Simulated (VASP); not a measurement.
# B2As3 (P-4m2) in VASP: relaxation of cell and atoms with PBE

Aim: the relaxation of cell and atoms of B2As3 with PBE.

Program: VASP 6.6.1. These are calculated values, not measurements. Logs are shortened: lines on timing, memory, paths and dates and some standing lists are left out, and cuts for length are marked.

### 1 The cell of the first run

It takes space group P-4m2 (No. 115, tetragonal). The conventional cell has a = 3.432 Å, b = 3.432 Å, c = 6.360 Å, α = 90.00°, β = 90.00°, γ = 90.00°. Within 3.1 Å of B (site symmetry 2mm) lie 7 As at 2.37 to 2.53 Å. Within 3.1 Å of As (site symmetry -4m2) lie 4 B at 2.37 Å and 4 As at 2.90 Å. Within 3.2 Å of As (site symmetry 2mm) lie 5 B at 2.39 to 2.53 Å and 6 As at 2.90 to 2.95 Å.

The cell was generated, and may not be a known phase.

### 2 Relaxation of cell and atoms, PBE

The input, INCAR:

```
PREC = Accurate
ENCUT = 500
EDIFF = 1E-7
ISMEAR = 0
SIGMA = 0.2
LREAL = F
LASPH = T
NELM = 120
ALGO = Normal
ISIF = 3
LWAVE = F
LCHARG = F
GGA = PE
IBRION = 2
NSW = 36
EDIFFG = -0.08
GGA_COMPAT = F
NELMIN = 4
```

The input, KPOINTS:

```
Automatic mesh
0
Gamma
  5 5 3
```

The input, POSCAR:

```
B2As3
1.0
    3.4322391500      0.0000000000      0.0000000000
    0.0000000000      3.4322391500      0.0000000000
    0.0000000000      0.0000000000      6.3601774600
B As
2 3
Direct
    0.5000000000      0.0000000000      0.2560060200
    0.0000000000      0.5000000000      0.7439939800
    0.0000000000      0.0000000000      0.0000000000
    0.5000000000      0.0000000000      0.6316150300
    0.0000000000      0.5000000000      0.3683849700
```

Potentials or basis: VASP PAW PBE potentials, release 64 (B, As).

Launch:

```console
$ cat potpaw_PBE.64/B/POTCAR potpaw_PBE.64/As/POTCAR > POTCAR
$ mpirun -np 1 vasp_std > vasp.out
```

OUTCAR:

```text
PREC = Accurate
   ENCUT = 500
   EDIFF = 1E-7
   ISMEAR = 0
   LREAL = F
   LASPH = T
   NELM = 120
   ISIF = 3
   GGA = PE
   IBRION = 2
   NSW = 36
   EDIFFG = -0.08
   NELMIN = 4

 ion  position               nearest neighbor table
   1  0.500  0.000  0.256-   3 2.37   3 2.37   4 2.39   5 2.53   5 2.53   5 2.53   5 2.53
   2  0.000  0.500  0.744-   3 2.37   3 2.37   5 2.39   4 2.53   4 2.53   4 2.53   4 2.53
   3  0.000  0.000  0.000-   1 2.37   2 2.37   2 2.37   1 2.37   4 2.90   5 2.90   5 2.90   4 2.90

   4  0.500  0.000  0.632-   1 2.39   2 2.53   2 2.53   2 2.53   2 2.53   3 2.90   3 2.90
   5  0.000  0.500  0.368-   2 2.39   1 2.53   1 2.53   1 2.53   1 2.53   3 2.90   3 2.90

  LATTYP: Found a simple tetragonal cell.
 ALAT       =     3.4322391500
 C/A-ratio  =     1.8530694343

  Lattice vectors:

 A1 = (   3.4322391500,   0.0000000000,   0.0000000000)
 A2 = (   0.0000000000,   3.4322391500,   0.0000000000)
 A3 = (   0.0000000000,   0.0000000000,   6.3601774600)

Analysis of symmetry for initial positions (statically):
=====================================================================
 Subroutine PRICEL returns:
 Original cell was already a primitive cell.

 Routine SETGRP: Setting up the symmetry group for a
 simple tetragonal supercell.

 Subroutine GETGRP returns: Found  8 space group operations
 (whereof  8 operations were pure point group operations)
 out of a pool of 16 trial point group operations.

The static configuration has the point symmetry D_2d.

Analysis of symmetry for dynamics (positions and initial velocities):
=====================================================================
 Subroutine PRICEL returns:
 Original cell was already a primitive cell.

 Routine SETGRP: Setting up the symmetry group for a
 simple tetragonal supercell.

 Subroutine GETGRP returns: Found  8 space group operations
 (whereof  8 operations were pure point group operations)
 out of a pool of 16 trial point group operations.

The dynamic configuration has the point symmetry D_2d.

 Subroutine INISYM returns: Found  8 space group operations
 (whereof  8 operations are pure point group operations),
 and found     1 'primitive' translations

----------------------------------------------------------------------------------------

                                     Primitive cell

  volume of cell :      74.9246

  direct lattice vectors                    reciprocal lattice vectors
     3.432239150  0.000000000  0.000000000     0.291354989  0.000000000  0.000000000
     0.000000000  3.432239150  0.000000000     0.000000000  0.291354989  0.000000000
     0.000000000  0.000000000  6.360177460     0.000000000  0.000000000  0.157228317

  length of vectors
     3.432239150  3.432239150  6.360177460     0.291354989  0.291354989  0.157228317

  position of ions in fractional coordinates (direct lattice)
     0.500000000  0.000000000  0.256006020
     0.000000000  0.500000000  0.743993980
     0.000000000  0.000000000  0.000000000
     0.500000000  0.000000000  0.631615030
     0.000000000  0.500000000  0.368384970

  ion indices of the primitive-cell ions
   primitive index   ion index
                 1           1
                 2           2
                 3           3
                 4           4
                 5           5

----------------------------------------------------------------------------------------

 KPOINTS: Automatic mesh

Automatic generation of k-mesh.
 Grid dimensions read from file:
 generate k-points for:    5    5    3

 Generating k-lattice:

  Cartesian coordinates                     Fractional coordinates (reciprocal lattice)
     0.058270998  0.000000000  0.000000000     0.200000000  0.000000000  0.000000000
     0.000000000  0.058270998  0.000000000     0.000000000  0.200000000  0.000000000
     0.000000000  0.000000000  0.052409439     0.000000000  0.000000000  0.333333333

  Length of vectors
     0.058270998  0.058270998  0.052409439

  Shift w.r.t. Gamma in fractional coordinates (k-lattice)
     0.000000000  0.000000000  0.000000000

 Subroutine IBZKPT returns following result:
 ===========================================

 Found     12 irreducible k-points:

 Following reciprocal coordinates:
            Coordinates               Weight
  0.000000  0.000000  0.000000      1.000000
  0.200000  0.000000  0.000000      4.000000
  0.400000  0.000000  0.000000      4.000000
  0.200000  0.200000  0.000000      4.000000
  0.400000  0.200000  0.000000      8.000000
  0.400000  0.400000  0.000000      4.000000
  0.000000  0.000000  0.333333      2.000000
  0.200000  0.000000  0.333333      8.000000
  0.400000  0.000000  0.333333      8.000000
  0.200000  0.200000  0.333333      8.000000
  0.400000  0.200000  0.333333     16.000000
  0.400000  0.400000  0.333333      8.000000
   k-points           NKPTS =     12   k-points in BZ     NKDIM =     12   number of bands    NBANDS=     14
   number of dos      NEDOS =    301   number of ions     NIONS =      5
   total plane-waves  NPLWV =  37632
   dimension x,y,z NGX =    28 NGY =   28 NGZ =   48
   dimension x,y,z NGXF=    56 NGYF=   56 NGZF=   96
   ions per type =               2   3
   NGX,Y,Z   is equivalent  to a cutoff of  13.56, 13.56, 12.55 a.u.
   NGXF,Y,Z  is equivalent  to a cutoff of  27.12, 27.12, 25.09 a.u.
 SYSTEM =  unknown system
   PREC   = accura    normal or accurate (medium, high low for compatibility)
   ISTART =      0    job   : 0-new  1-cont  2-samecut
   ICHARG =      2    charge: 1-file 2-atom 10-const
   ISPIN  =      1    spin polarized calculation?
   LNONCOLLINEAR =      F non collinear calculations
   LSORBIT =      F    spin-orbit coupling
   LASPH  =      T    aspherical Exc in radial PAW
   ENCUT  =  500.0 eV  36.75 Ry    6.06 a.u.   6.26  6.26 11.60*2*pi/ulx,y,z
   NELM   =    120;   NELMIN=  4; NELMDL= -5     # of ELM steps
   EDIFF  = 0.1E-06   stopping-criterion for ELM
   LREAL  =      F    real-space projection
   EDIFFG = -.8E-01   stopping-criterion for IOM
   NSW    =     36    number of steps for IOM
   IBRION =      2    ionic relax: 0-MD 1-quasi-New 2-CG
   NFREE  =      1    steps in history (QN), initial steepest desc. (CG)
   ISIF   =      3    stress and relaxation
   ISYM   =      2    0-nonsym 1-usesym 2-fastsym
   POTIM  = 0.5000    time-step for ionic-motion
   TEBEG  =    0.0;   TEEND  =   0.0 temperature during run
   PSTRESS=    0.0 pullay stress
   NELECT =      21.0000    total number of electrons
   NUPDOWN=      -1.0000    fix difference up-down
   EMIN   =  10.00;   EMAX   =-10.00  energy-range for DOS
   EFERMI =   0.00;   METHOD = LEGACY
   ISMEAR =     0;   SIGMA  =   0.20  broadening in eV -4-tet -1-fermi 0-gaus
   EFERMI_NEDOS =   21; number of points for ismear=-14 and -15
   IALGO  =     38    algorithm
   IMIX   =      4    mixing-type and parameters
     AMIX     =   0.40;   BMIX     =  1.00
     AMIX_MAG =   1.60;   BMIX_MAG =  1.00
  volume/ion in A,a.u.               =      14.98       101.12
  Fermi-wavevector in a.u.,A,eV,Ry     =   1.071371  2.024597 15.617250  1.147835
  Thomas-Fermi vector in A             =   2.207109
   LORBIT       =      0    0 simple, 1 ext, 2 COOP (PROOUT), +10 PAW based schemes
   GGA     = PE    functional components
   LHFCALC =     F    Hartree Fock is set to
   AEXX    =    0.0000 exact exchange contribution
   IVDW    =     0    specifies the selected vdW correction
   LEPSILON=     F    determine dielectric tensor
   LRPA    =     F    only Hartree local field effects (RPA)
 conjugate gradient relaxation of ions
 non-spin polarized calculation
 Gauss-broadening in eV      SIGMA  =   0.20
  energy-cutoff  :      500.00
  volume of cell :       74.92
 maximum number of plane-waves:      1915
 NGX is ok and might be reduce to    28
   NGX = 13   NGY = 13   NGZ = 23

--------------------------------------- Ionic step        1  -------------------------------------------

 number of electron      20.9999998 magnetization

 Free energy of the ion-electron system (eV)
  ---------------------------------------------------
  ext. energy  EPLUGINS =         0.00000000
  ---------------------------------------------------
  free energy    TOTEN  =       -22.50253354 eV

  energy without entropy =      -22.47398619  energy(sigma->0) =      -22.48825987

------------------------ aborting loop because EDIFF is reached ----------------------------------------

  FORCE on cell =-STRESS in cart. coord.  units (eV):
  Direction    XX          YY          ZZ          XY          YZ          ZX
  --------------------------------------------------------------------------------------
  -------------------------------------------------------------------------------------
  Total       -1.7787711     -1.7787711     -1.6367303      0.0000000      0.0000000      0.0000000
  in kB      -38.0370065    -38.0370065    -34.9996238      0.0000000      0.0000000      0.0000000
  external PRESSURE =     -37.0245456 kB  Pullay stress =       0.0000000 kB
[... 98 lines left out ...]
  FREE ENERGIE OF THE ION-ELECTRON SYSTEM (eV)
  ---------------------------------------------------
  free  energy   TOTEN  =       -22.5919289633 eV

  energy  without entropy=      -22.5668033848  energy(sigma->0) =      -22.57936617

[... ionic steps 4 to 13 ...]

--------------------------------------- Ionic step       14  -------------------------------------------

 number of electron      21.0000000 magnetization

------------------------ aborting loop because EDIFF is reached ----------------------------------------

  FORCE on cell =-STRESS in cart. coord.  units (eV):
  Direction    XX          YY          ZZ          XY          YZ          ZX
  --------------------------------------------------------------------------------------
  -------------------------------------------------------------------------------------
  Total        0.2355748      0.2355748     -0.2680626      0.0000000      0.0000000      0.0000000
  in kB        5.3223777      5.3223777     -6.0563793      0.0000000      0.0000000      0.0000000
  external PRESSURE =       1.5294587 kB  Pullay stress =       0.0000000 kB
[... 63 lines left out ...]
  energy  without entropy=      -22.8098015816  energy(sigma->0) =      -22.83473143

--------------------------------------- Ionic step       16  -------------------------------------------

 number of electron      20.9999999 magnetization

 Free energy of the ion-electron system (eV)
  ---------------------------------------------------
  ext. energy  EPLUGINS =         0.00000000
  ---------------------------------------------------
  free energy    TOTEN  =       -22.86183518 eV

  energy without entropy =      -22.80949823  energy(sigma->0) =      -22.83566671

 E-fermi :   6.7240     XC(G=0): -11.0130

 val. band max:        6.7095194152   @ k =   0.4000   0.4000   0.3333
 cond. band min:       6.8408429056   @ k =   0.4000   0.2000   0.3333
 fundamental gap:      0.1313234905
 Fermi energy:         6.7239915695

 k-point     1 :       0.0000    0.0000    0.0000
  band No.  band energies     occupation
      1      -8.9275      2.00000
      2      -6.6991      2.00000
      3      -5.2745      2.00000
      4       2.5097      2.00000
      5       3.5870      2.00000
      6       3.7397      2.00000
      7       3.7397      2.00000
      8       5.1868      2.00000
      9       5.1868      2.00000
     10       5.5385      2.00000
     11       7.3317      0.00002
     12       8.7337      0.00000
     13       8.7337      0.00000
     14       8.9264      0.00000
[... 217 lines left out ...]
  FREE ENERGIE OF THE ION-ELECTRON SYSTEM (eV)
  ---------------------------------------------------
  free  energy   TOTEN  =       -22.8618351839 eV

  energy  without entropy=      -22.8094982347  energy(sigma->0) =      -22.83566671

 reached required accuracy - stopping structural energy minimisation
```

Wall time 3.4 min (1 thread of Intel Xeon 8481C, shared host); peak memory 0.19 GiB.

Results:

| Property | Result |
| --- | --- |
| Free energy | -22.8618 eV |
| Relaxed volume | 14.20 Å³/atom |
| Relaxed cell | a = 3.206 Å, b = 3.206 Å, c = 6.907 Å, α = 90.00°, β = 90.00°, γ = 90.00° |
| Space group after relaxing (to 0.1 Å) | P-4m2 (No. 115) |
| Energy gained by relaxing | 71.9 meV/atom |
| Ionic steps | 16 |
| Pressure after relaxing | 0.1 GPa |
| Largest force after relaxing | 0.051 eV/Å |
| Band gap on the k mesh | zero (an odd number of electrons rules out a gap without spin polarisation) |

Forces on the atoms (eV/Å):
```
B    0.000  0.000 -0.016
B    0.000  0.000  0.016
As   0.000  0.000  0.000
As   0.000  0.000  0.051
As   0.000  0.000 -0.051
```

Stress tensor (GPa, compression positive):
```
0.06 0.00 0.00
0.00 0.06 0.00
0.00 0.00 0.16
```

The path:
```csv
step,energy change (eV),largest force (eV/Å),pressure (GPa),volume (Å³)
1,0.0000,0.7702,-3.70,74.92
2,-0.0870,0.6267,1.02,71.23
3,-0.0894,0.5849,2.07,70.53
4,-0.1522,0.2903,1.57,70.58
5,-0.1895,0.3149,1.37,70.64
6,-0.2385,0.1741,-1.15,72.27
7,-0.2626,0.1666,-4.50,74.66
8,-0.2639,0.1274,-3.76,74.08
9,-0.2843,0.1684,-3.87,74.02
10,-0.3164,0.2408,-3.85,73.83
11,-0.3192,0.2574,-3.72,73.74
12,-0.3418,0.2169,-2.31,72.64
13,-0.3557,0.1504,-0.08,71.07
14,-0.3558,0.1434,0.15,70.91
15,-0.3571,0.1202,0.13,70.93
16,-0.3593,0.0508,0.10,70.99
```

Final structure:
```
CELL_PARAMETERS angstrom
3.20609 0.00000 0.00000
0.00000 3.20609 0.00000
0.00000 0.00000 6.90655
ATOMIC_POSITIONS crystal
B 0.50000 0.00000 0.27355
B 0.00000 0.50000 0.72645
As 0.00000 0.00000 0.00000
As 0.50000 0.00000 0.66260
As 0.00000 0.50000 0.33740
```

Levels at points of the mesh, in eV from the Fermi level:
```tsv
k point	band 6	band 7	band 8	band 9	band 10	band 11	band 12	band 13	band 14
(0.00, 0.00, 0.00)	-2.98	-2.98	-1.54	-1.54	-1.19	0.61	2.01	2.01	2.20
```

Caveat: the k points lie up to 0.39 Å⁻¹ apart in the final cell, too coarse for converged energies and pressures of a metal; an odd number of electrons without spin polarisation forces a metal; a magnetic or distorted state may lie lower; the relaxation stopped at a loose force limit of 0.08 eV/Å, so its end isn't a converged minimum.

The gap in the log of VASP goes by the Fermi energy; the results here count the filled bands.